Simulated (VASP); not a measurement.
# Cu in VASP: single point with LDA

Aim: the single point of Cu with LDA.

Program: VASP 6.6.1. These are calculated values, not measurements. Logs are shortened: lines on timing, memory, paths and dates and some standing lists are left out, and cuts for length are marked.

### Step 1. The cell of the first run

The cell holds a sublattice, 2 atoms: a = 5.560 Å, b = 5.560 Å, c = 6.848 Å, α = 113.95°, β = 113.95°, γ = 90.00°.

### Step 2. Single point, LDA, collinear spin

INCAR

```
SYSTEM = Cu
PREC     = Accurate       ! precision mode
ENCUT    = 520            ! plane-wave cutoff, eV
EDIFF    = 1E-6           ! SCF threshold, eV
ISMEAR   = 0              ! smearing method
SIGMA    = 0.1            ! smearing width, eV
LREAL    = .FALSE.        ! projectors in reciprocal space
LASPH    = .TRUE.         ! aspherical terms in the spheres
NELM     = 200            ! most SCF steps
ALGO     = Normal         ! electronic algorithm
ISIF     = 2              ! what is computed and relaxed
LWAVE    = .FALSE.        ! write WAVECAR
LCHARG   = .TRUE.         ! write CHGCAR
ISPIN    = 2              ! spin polarisation
MAGMOM   = 1 1            ! initial moments
LORBIT   = 11             ! projections on sites
LMAXMIX  = 4              ! l up to which the mixer works
GGA      = CA             ! functional
LELF     = .TRUE.         ! ELF
LVHAR    = .TRUE.       
NBANDS   = 22             ! bands
GGA_COMPAT= .FALSE.
```

KPOINTS

```
regular mesh
0
G
  6 6 6
  0 0 0
```

POSCAR

```
Cu
1.0
    5.5601056400      0.0000000000      0.0000000000
    0.0000000000      5.5601056400      0.0000000000
   -2.7800528200     -2.7800528200      5.6067647900
Cu
2
Direct
    0.5000000000      0.0000000000      0.0000000000
    0.0000000000      0.5000000000      0.0000000000
```

Potentials or basis: VASP PAW LDA potentials, release 64 (Cu).

Started as:

```
$ cat potpaw_LDA.64/Cu/POTCAR > POTCAR
$ mpirun -np 1 vasp_std > vasp.out
```

OUTCAR:

```text
SYSTEM = Cu
   PREC = Accurate
   ENCUT = 520
   EDIFF = 1E-6
   ISMEAR = 0
   LREAL = .FALSE.
   LASPH = .TRUE.
   NELM = 200
   ISIF = 2
   ISPIN = 2
   LORBIT = 11
   GGA = CA

 ion  position               nearest neighbor table
   1  0.500  0.000  0.000-
   2  0.000  0.500  0.000-

  LATTYP: Found a body centered tetragonal cell.
 ALAT       =     5.5601056400
 C/A-ratio  =     2.0167835480

  Lattice vectors:

 A1 = (   2.7800528200,  -2.7800528200,  -5.6067647900)
 A2 = (  -2.7800528200,   2.7800528200,  -5.6067647900)
 A3 = (   2.7800528200,   2.7800528200,   5.6067647900)

Analysis of symmetry for initial positions (statically):
=====================================================================
 Subroutine PRICEL returns following result:

  LATTYP: Found a simple tetragonal cell.
 ALAT       =     3.9315884022
 C/A-ratio  =     1.4260813230
[... 12 lines left out ...]
 Subroutine GETGRP returns: Found 16 space group operations
 (whereof 16 operations were pure point group operations)
 out of a pool of 16 trial point group operations.

The static configuration has the point symmetry D_4h.

Analysis of symmetry for dynamics (positions and initial velocities):
=====================================================================
 Subroutine PRICEL returns following result:

  LATTYP: Found a simple tetragonal cell.
 ALAT       =     3.9315884022
 C/A-ratio  =     1.4260813230
[... 12 lines left out ...]
 Subroutine GETGRP returns: Found 16 space group operations
 (whereof 16 operations were pure point group operations)
 out of a pool of 16 trial point group operations.

The dynamic configuration has the point symmetry D_4h.

Analysis of structural, dynamic, and magnetic symmetry:
=====================================================================
 Subroutine PRICEL returns following result:

  LATTYP: Found a simple tetragonal cell.
 ALAT       =     3.9315884022
 C/A-ratio  =     1.4260813230
[... 12 lines left out ...]
 Subroutine GETGRP returns: Found 16 space group operations
 (whereof 16 operations were pure point group operations)
 out of a pool of 16 trial point group operations.

The overall configuration has the point symmetry D_4h.

 Subroutine INISYM returns: Found 16 space group operations
 (whereof 16 operations are pure point group operations),
 and found     2 'primitive' translations

----------------------------------------------------------------------------------------

                                     Primitive cell

[... 110 lines left out ...]
  Fermi-wavevector in a.u.,A,eV,Ry     =   0.822728  1.554730  9.209529  0.676881
  Thomas-Fermi vector in A             =   1.934114
   LORBIT       =     11    0 simple, 1 ext, 2 COOP (PROOUT), +10 PAW based schemes
   GGA     = CA    functional components
   LHFCALC =     F    Hartree Fock is set to
   AEXX    =    0.0000 exact exchange contribution
   IVDW    =     0    specifies the selected vdW correction
   LEPSILON=     F    determine dielectric tensor
   LRPA    =     F    only Hartree local field effects (RPA)
 spin polarized calculation
 Gauss-broadening in eV      SIGMA  =   0.10
  energy-cutoff  :      520.00
  volume of cell :      173.33
 maximum number of plane-waves:      4701
 NGX is ok and might be reduce to    42
   NGX = 21   NGY = 21   NGZ = 25

 number of electron      21.9999998 magnetization      -0.0074018

 number of electron      21.9999998 magnetization       0.0001152

 Free energy of the ion-electron system (eV)
  ---------------------------------------------------
  ext. energy  EPLUGINS =         0.00000000
  ---------------------------------------------------
  free energy    TOTEN  =        -1.64442872 eV

  energy without entropy =       -1.63634833  energy(sigma->0) =       -1.64038853

 E-fermi :  -3.3243     XC(G=0):  -4.7655

 val. band max:       -3.3821890340   @ k =   0.5000   0.1667   0.0000
 cond. band min:      -3.3205480688   @ k =   0.5000   0.1667   0.1667
 fundamental gap:      0.0616409652
 Fermi energy:        -3.3243352191

 spin component 1

 k-point     1 :       0.0000    0.0000    0.0000
  band No.  band energies     occupation
      1      -4.8039      1.00000
      2      -4.2211      1.00000
      3      -4.1702      1.00000
      4      -4.0666      1.00000
      5      -4.0666      1.00000
      6      -4.0427      1.00000
[... 589 lines left out ...]
     21       5.8862      0.00000
     22       6.6829      0.00000

 [... further k-points ...]

 spin component 2

 k-point     1 :       0.0000    0.0000    0.0000
  band No.  band energies     occupation
      1      -4.8038      1.00000
      2      -4.2211      1.00000
      3      -4.1702      1.00000
      4      -4.0666      1.00000
      5      -4.0666      1.00000
      6      -4.0427      1.00000
[... 589 lines left out ...]
     21       5.8862      0.00000
     22       6.6830      0.00000

 [... further k-points ...]

------------------------ aborting loop because EDIFF is reached ----------------------------------------

  FORCE on cell =-STRESS in cart. coord.  units (eV):
  Direction    XX          YY          ZZ          XY          YZ          ZX
  --------------------------------------------------------------------------------------
  -------------------------------------------------------------------------------------
  Total       -3.4753491     -3.4753491     -0.1966898      0.0000000      0.0000000      0.0000000
  in kB      -32.1240721    -32.1240721     -1.8180846      0.0000000      0.0000000      0.0000000
  external PRESSURE =     -22.0220763 kB  Pullay stress =       0.0000000 kB

 VOLUME and BASIS-vectors are now :
 -----------------------------------------------------------------------------
  energy-cutoff  :      520.00
  volume of cell :      173.33
      direct lattice vectors                 reciprocal lattice vectors
     5.560105640  0.000000000  0.000000000     0.179852698  0.000000000  0.089177987
     0.000000000  5.560105640  0.000000000     0.000000000  0.179852698  0.089177987
    -2.780052820 -2.780052820  5.606764790     0.000000000  0.000000000  0.178355975

 POSITION                                       TOTAL-FORCE (eV/Angst)
 -----------------------------------------------------------------------------------
      2.78005      0.00000      0.00000        -0.000000     -0.000000     -0.000000
      0.00000      2.78005      0.00000         0.000000      0.000000      0.000000
 -----------------------------------------------------------------------------------
    total drift:                                0.000000      0.000000     -0.000000

  FREE ENERGIE OF THE ION-ELECTRON SYSTEM (eV)
  ---------------------------------------------------
  free  energy   TOTEN  =        -1.6444287237 eV

  energy  without entropy=       -1.6363483303  energy(sigma->0) =       -1.64038853

 total charge

# of ion       s       p       d       tot
------------------------------------------
    1        0.321   0.008   9.393   9.722
    2        0.321   0.008   9.393   9.722
--------------------------------------------------
tot          0.642   0.016  18.786  19.444

 magnetization (x)

# of ion       s       p       d       tot
------------------------------------------
    1        0.000  -0.000  -0.000  -0.000
    2        0.000  -0.000  -0.000  -0.000
--------------------------------------------------
tot          0.000  -0.000  -0.000  -0.000
```

Run time: 5.2 min. Hardware: 1 thread of Oxide Virtual Turin-like, shared host; peak memory 0.31 GiB.

What came out:

- Free energy: -1.6444 eV
- Pressure: -2.2 GPa
- Band gap on the k mesh: zero (filled and empty bands overlap)
- Net moment: 0.00 μB per cell
- Valence electrons inside the program's atomic spheres: Cu 9.72

Stress tensor (GPa, compression positive):
```
-3.21  0.00  0.00
 0.00 -3.21  0.00
 0.00  0.00 -0.18
```

The gap in the log of VASP goes by the Fermi energy; the results here count the filled bands.